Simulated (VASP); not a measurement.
# Cd (P6_3/mmc) in VASP: elastic constants with PBEsol

Aim: the elastic constants of Cd with PBEsol.

Program: VASP 6.6.1. These are calculated values, not measurements. Logs are shortened: lines on timing, memory, paths and dates and some standing lists are left out, and cuts for length are marked.

## Step 1: The cell of the first run

Symmetry: P6_3/mmc, No. 194, hexagonal system. The conventional cell has a = 2.890 Å, b = 2.890 Å, c = 4.891 Å, α = 90.00°, β = 90.00°, γ = 120.00°. Cd (site symmetry -6m2) has 12 Cd at 2.89 to 2.96 Å within 3.8 Å.

## Step 2: Elastic constants, PBEsol

File INCAR:

```
PREC     = Accurate       # precision mode
ENCUT    = 500            # plane-wave cutoff, eV
EDIFF    = 1E-8           # SCF threshold, eV
ISMEAR   = -1             # smearing method
SIGMA    = 0.1            # smearing width, eV
LREAL    = False          # projectors in reciprocal space
LASPH    = True           # aspherical terms in the spheres
NELM     = 120            # most SCF steps
ALGO     = Normal         # electronic algorithm
ISIF     = 3              # what is computed and relaxed
LWAVE    = False          # write WAVECAR
LCHARG   = False          # write CHGCAR
GGA      = PS             # functional
NBANDS   = 19             # bands
IBRION   = 6              # ionic algorithm
NFREE    = 2            
POTIM    = 0.015          # step
NSW      = 1              # ionic steps
GGA_COMPAT= False
```

File KPOINTS:

```
Automatic mesh
0
Gamma
  18 18 8
```

File POSCAR:

```
Cd
1.0
    2.8899358599      0.0000000000      0.0000000000
   -1.4449679300      2.5027578700      0.0000000000
    0.0000000000      0.0000000000      4.8907587813
Cd
2
Direct
    0.3333333333      0.6666666667      0.2500000000
    0.6666666667      0.3333333333      0.7500000000
```

Potentials or basis: VASP PAW PBE potentials, release 64 (Cd).

Run with:

```console
cat potpaw_PBE.64/Cd/POTCAR > POTCAR
mpirun -np 1 vasp_std > vasp.out
```

OUTCAR:

```text
PREC = Accurate
   ENCUT = 500
   EDIFF = 1E-8
   ISMEAR = -1
   LREAL = False
   LASPH = True
   NELM = 120
   ISIF = 3
   GGA = PS
   IBRION = 6
   NFREE = 2
   POTIM = 0.015
   NSW = 1

 ion  position               nearest neighbor table
   1  0.333  0.667  0.250-   2 2.96   2 2.96   2 2.96   2 2.96   2 2.96   2 2.96
   2  0.667  0.333  0.750-   1 2.96   1 2.96   1 2.96   1 2.96   1 2.96   1 2.96

  LATTYP: Found a hexagonal cell.
 ALAT       =     2.8899358599
 C/A-ratio  =     1.6923416361

  Lattice vectors:

 A1 = (   2.8899358599,   0.0000000000,   0.0000000000)
 A2 = (  -1.4449679300,   2.5027578700,   0.0000000000)
 A3 = (   0.0000000000,   0.0000000000,   4.8907587813)

Analysis of symmetry for initial positions (statically):
=====================================================================
 Subroutine PRICEL returns:
 Original cell was already a primitive cell.

 Routine SETGRP: Setting up the symmetry group for a
 hexagonal supercell.

 Subroutine GETGRP returns: Found 24 space group operations
 (whereof 12 operations were pure point group operations)
 out of a pool of 24 trial point group operations.

The static configuration has the point symmetry D_3d.
 The point group associated with its full space group is D_6h.

Analysis of symmetry for dynamics (positions and initial velocities):
=====================================================================
 Subroutine PRICEL returns:
 Original cell was already a primitive cell.

 Routine SETGRP: Setting up the symmetry group for a
 hexagonal supercell.

 Subroutine GETGRP returns: Found 24 space group operations
 (whereof 12 operations were pure point group operations)
 out of a pool of 24 trial point group operations.

The dynamic configuration has the point symmetry D_3d.
 The point group associated with its full space group is D_6h.

 Subroutine INISYM returns: Found 24 space group operations
 (whereof 12 operations are pure point group operations),
 and found     1 'primitive' translations

----------------------------------------------------------------------------------------

                                     Primitive cell

  volume of cell :      35.3739

  direct lattice vectors                    reciprocal lattice vectors
     2.889935860  0.000000000  0.000000000     0.346028441  0.199779614  0.000000000
    -1.444967930  2.502757870  0.000000000     0.000000000  0.399559227  0.000000000
     0.000000000  0.000000000  4.890758781     0.000000000  0.000000000  0.204467250

  length of vectors
     2.889935860  2.889935860  4.890758781     0.399559227  0.399559227  0.204467250

  position of ions in fractional coordinates (direct lattice)
     0.333333333  0.666666667  0.250000000
     0.666666667  0.333333333  0.750000000

  ion indices of the primitive-cell ions
   primitive index   ion index
                 1           1
                 2           2

----------------------------------------------------------------------------------------

 KPOINTS: Automatic mesh

Automatic generation of k-mesh.
 Grid dimensions read from file:
 generate k-points for:   18   18    8
[... 110 lines left out ...]
  ---------------------------------------------------
  free energy    TOTEN  =        -2.13083151 eV

  energy without entropy =       -2.11699781  energy(sigma->0) =       -2.12391466

------------------------ aborting loop because EDIFF is reached ----------------------------------------

  FORCE on cell =-STRESS in cart. coord.  units (eV):
  Direction    XX          YY          ZZ          XY          YZ          ZX
  --------------------------------------------------------------------------------------
  -------------------------------------------------------------------------------------
  Total        3.5129276      3.5129276      3.4658773     -0.0000000     -0.0000000     -0.0000000
  in kB      159.1096397    159.1096397    156.9786112     -0.0000000     -0.0000000     -0.0000000
  external PRESSURE =     158.3992969 kB  Pullay stress =       0.0000000 kB
[... 89 lines left out ...]
  FREE ENERGIE OF THE ION-ELECTRON SYSTEM (eV)
  ---------------------------------------------------
  free  energy   TOTEN  =        -2.0724606175 eV

  energy  without entropy=       -2.0588672713  energy(sigma->0) =       -2.06566394

[... ionic steps 4 to 14 ...]

--------------------------------------- Ionic step       15  -------------------------------------------

 number of electron      23.9999988 magnetization

------------------------ aborting loop because EDIFF is reached ----------------------------------------
[... 67 lines left out ...]
--------------------------------------- Ionic step       17  -------------------------------------------

 number of electron      23.9999992 magnetization

 Free energy of the ion-electron system (eV)
  ---------------------------------------------------
  ext. energy  EPLUGINS =         0.00000000
  ---------------------------------------------------
  free energy    TOTEN  =        -2.13008910 eV

  energy without entropy =       -2.11625533  energy(sigma->0) =       -2.12317222

 E-fermi :   4.6067     XC(G=0): -12.3293

 val. band max:        4.5940432045   @ k =   0.2778   0.0556   0.0000
 cond. band min:       4.6167688537   @ k =   0.3333   0.3333   0.3750
 fundamental gap:      0.0227256491
 Fermi energy:         4.6066618124

 k-point     1 :       0.0000    0.0000    0.0000
  band No.  band energies     occupation
      1      -6.3368      2.00000
      2      -6.1937      2.00000
      3      -5.5287      2.00000
      4      -5.3563      2.00000
      5      -5.3563      2.00000
      6      -5.2227      2.00000
[... 505 lines left out ...]
      6      -5.0129      2.00000
[... 11 lines left out ...]
     18      16.8646      0.00000
     19      17.0651      0.00000

 [... further k-points ...]
[... 5 lines left out ...]
  --------------------------------------------------------------------------------------
  -------------------------------------------------------------------------------------
  Total        3.5149477      3.5149477      3.4695544     -0.0000000      0.0000000      0.0000000
  in kB      159.2011377    159.2011377    157.1451560     -0.0000000      0.0000000      0.0000000
  external PRESSURE =     158.5158105 kB  Pullay stress =       0.0000000 kB
[... 17 lines left out ...]
  FREE ENERGIE OF THE ION-ELECTRON SYSTEM (eV)
  ---------------------------------------------------
  free  energy   TOTEN  =        -2.1300891040 eV

  energy  without entropy=       -2.1162553292  energy(sigma->0) =       -2.12317222

 INTERNAL STRAIN TENSORS FROM STRAINED CELLS
 ============================================

 INTERNAL STRAIN TENSOR FOR ION    1 for displacements in x,y,z  (eV/Angst):
          X           Y           Z          XY          YZ          ZX
  --------------------------------------------------------------------------------
  x     0.00000    -0.00000    -0.00000    -0.07973    -0.00000     0.00000
  y    -0.11359     0.11746     0.00000    -0.00013     0.00046    -0.00063
  z     0.00000     0.00000     0.00000    -0.00000    -0.00725     0.00000

 INTERNAL STRAIN TENSORS FROM DISPLACED ATOMS
 ============================================

 INTERNAL STRAIN TENSOR FOR ION    1 for displacements in x,y,z  (eV/Angst):
          X           Y           Z          XY          YZ          ZX
  --------------------------------------------------------------------------------
  x     0.00000    -0.00000     0.00000    -0.12486     0.00000     0.00000
  y    -0.12486     0.12486     0.00000    -0.00000     0.00000     0.00000
  z    -0.00000     0.00000     0.00000     0.00000     0.00000     0.00000

 INTERNAL STRAIN TENSOR FOR ION    2 for displacements in x,y,z  (eV/Angst):
          X           Y           Z          XY          YZ          ZX
  --------------------------------------------------------------------------------
  x    -0.00000     0.00000    -0.00000     0.12486     0.00000     0.00000
  y     0.12486    -0.12486    -0.00000     0.00000     0.00000     0.00000
  z     0.00000    -0.00000    -0.00000    -0.00000    -0.00000    -0.00000

 Eigenvectors and eigenvalues of the dynamical matrix
 ----------------------------------------------------

   1 f  =    5.376711 THz    33.782870 2PiTHz  179.347768 cm-1    22.236279 meV
             X         Y         Z           dx          dy          dz
     -0.000000  1.668505  1.222690    -0.000000    0.000000    0.707107
      1.444968  0.834253  3.668069     0.000000   -0.000000   -0.707107
[... 11 lines left out ...]
   4 f  =    0.000000 THz     0.000000 2PiTHz    0.000001 cm-1     0.000000 meV
             X         Y         Z           dx          dy          dz
     -0.000000  1.668505  1.222690     0.440681    0.472966   -0.286537
      1.444968  0.834253  3.668069     0.440681    0.472966   -0.286537

   5 f/i=    0.000000 THz     0.000000 2PiTHz    0.000000 cm-1     0.000000 meV
             X         Y         Z           dx          dy          dz
     -0.000000  1.668505  1.222690     0.551738   -0.351395    0.268527
      1.444968  0.834253  3.668069     0.551738   -0.351395    0.268527

   6 f/i=    0.000000 THz     0.000000 2PiTHz    0.000002 cm-1     0.000000 meV
             X         Y         Z           dx          dy          dz
     -0.000000  1.668505  1.222690    -0.037217    0.390928    0.588039
      1.444968  0.834253  3.668069    -0.037217    0.390928    0.588039

--------------------------------------------------------------------------------------------------------

 ELASTIC MODULI CONTR FROM IONIC RELAXATION (kBar)
 Direction    XX          YY          ZZ          XY          YZ          ZX
 --------------------------------------------------------------------------------
 XX          -0.6552      0.6552      0.0000      0.0000     -0.0000     -0.0000
 YY           0.6552     -0.6552     -0.0000      0.0000      0.0000      0.0000
 ZZ           0.0000     -0.0000     -0.0000      0.0000     -0.0000     -0.0000
 XY           0.0000      0.0000      0.0000     -0.6552     -0.0000     -0.0000
 YZ          -0.0000      0.0000     -0.0000     -0.0000     -0.0000     -0.0000
 ZX          -0.0000      0.0000     -0.0000     -0.0000     -0.0000     -0.0000
 --------------------------------------------------------------------------------

 TOTAL ELASTIC MODULI (kBar)
 Direction    XX          YY          ZZ          XY          YZ          ZX
 --------------------------------------------------------------------------------
 XX        2007.5644    885.0839   1098.1445     -0.0000     -0.0000     -0.0000
 YY         885.0839   2007.5644   1098.1445     -0.0000      0.0000     -0.0000
 ZZ        1098.1445   1098.1445   1277.3165     -0.0000      0.0000     -0.0000
 XY          -0.0000     -0.0000     -0.0000    561.2402     -0.0000     -0.0000
 YZ           0.0000      0.0000      0.0000     -0.0000    482.2415     -0.0000
 ZX          -0.0000      0.0000     -0.0000     -0.0000     -0.0000    482.2415
 --------------------------------------------------------------------------------
```

Run time: 24 min. Hardware: 1 thread of AMD EPYC 9R45 (Zen 5), shared host; peak memory 0.76 GiB.

Results:

```
Voigt bulk modulus            : 143 GPa
Highest phonon frequency at Γ : 179 cm⁻¹
```

Phonon frequencies in cm⁻¹ (negative: imaginary):
```tsv
q point	frequencies
(0.000, 0.000, 0.000)	0 0 0 72 72 179
```

Elastic tensor in Voigt notation (GPa, in the Cartesian axes of the cell as first typed):
```
217 104 126   0   0   0
104 217 126   0   0   0
126 126 144   0   0   0
  0   0   0  48   0   0
  0   0   0   0  48   0
  0   0   0   0   0  56
```

Clamped-ion elastic tensor (GPa):
```
217 104 126   0   0   0
104 217 126   0   0   0
126 126 144   0   0   0
  0   0   0  48   0   0
  0   0   0   0  48   0
  0   0   0   0   0  56
```

Note on the elastic constants: the cell is under a pressure of 15.8 GPa, the mean of the first three numbers on the first "in kB" line of OUTCAR. By the convention of its IBRION = 6 tables, VASP leaves the pressure out of the nine constants of the upper-left block (C11, C12, …, C33). The slopes of stress against strain, which give the moduli and decide stability, include it. So 15.8 GPa was added to those nine, and the others, such as C44, are unchanged. That makes C11 217 GPa in place of 201, and the Voigt bulk modulus 143 GPa in place of 127. The table in the OUTCAR excerpt is as VASP printed it.

Caveat: the cell is under stress, which shifts elastic constants; the PAW data sets were made with another functional, which shifts forces and pressure a little.
